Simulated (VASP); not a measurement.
Set up this calculation in VASP 6.6.1, as the native input.

| Property | Result |
| --- | --- |
| Task | single point |
| Functional | PBE |
| Potentials or basis | VASP PAW PBE potentials, release 64 (In_d, Ga_d, As) |
| Cutoff | 500 eV |
| k mesh | 4 × 4 × 2 |
| Occupations | gaussian, width 0.2 eV |
| Spin | no spin polarisation |
| Dipole correction | no |
| Further INCAR settings | ALGO = Normal; EDIFF = 1e-06; NBANDS = 46 |

The structure of In3GaAs4 lies in POSCAR:

```
In3GaAs4
1.0
    4.0582260774      0.0000000000      0.0000000000
    0.0000000000      4.0582260774      0.0000000000
    0.0000000000      0.0000000000     11.2025403873
In Ga As
3 1 4
Direct
    0.0000000000      0.0000000000      0.2549156725
    0.0000000000      0.0000000000      0.7450843275
    0.5000000000      0.5000000000      0.0000000000
    0.0000000000      0.0000000000      0.0000000000
    0.5000000000      0.5000000000      0.7379225666
    0.5000000000      0.5000000000      0.2620774334
    0.5000000000      0.5000000000      0.5000000000
    0.0000000000      0.0000000000      0.5000000000
```

The cell was generated, and may not be a known phase.

The input as run:

INCAR

```
SYSTEM = In3GaAs4
PREC = Accurate
ENCUT = 500
EDIFF = 1E-6
ISMEAR = 0
SIGMA = 0.2
LREAL = .False.
LASPH = .True.
NELM = 120
ALGO = Normal
ISIF = 2
LWAVE = .False.
LCHARG = .True.
GGA = PE
LELF = .True.
LVHAR = .True.
NBANDS = 46
GGA_COMPAT = .False.
```

KPOINTS

```
Automatic mesh
0
Gamma
  4 4 2
  0 0 0
```

Potentials or basis: VASP PAW PBE potentials, release 64 (In_d, Ga_d, As).

Launch:

```bash
$ cat potpaw_PBE.64/In_d/POTCAR potpaw_PBE.64/Ga_d/POTCAR potpaw_PBE.64/As/POTCAR > POTCAR
$ mpirun -np 1 vasp_std > vasp.out
```

It gave:

The pressure is 0.2 GPa and the band gap on the k mesh is zero (bands 36 and 37 overlap by 2.35 eV).

Caveat: the k points lie up to 0.39 Å⁻¹ apart, too coarse for converged energies and pressures of a metal; spin-orbit coupling is left out, which moves the levels of the heavy elements.

Run time: 110 s on 1 thread of Intel(R) Xeon(R) Processor (Emerald Rapids), with other jobs on the host, peak memory 0.3 GiB.
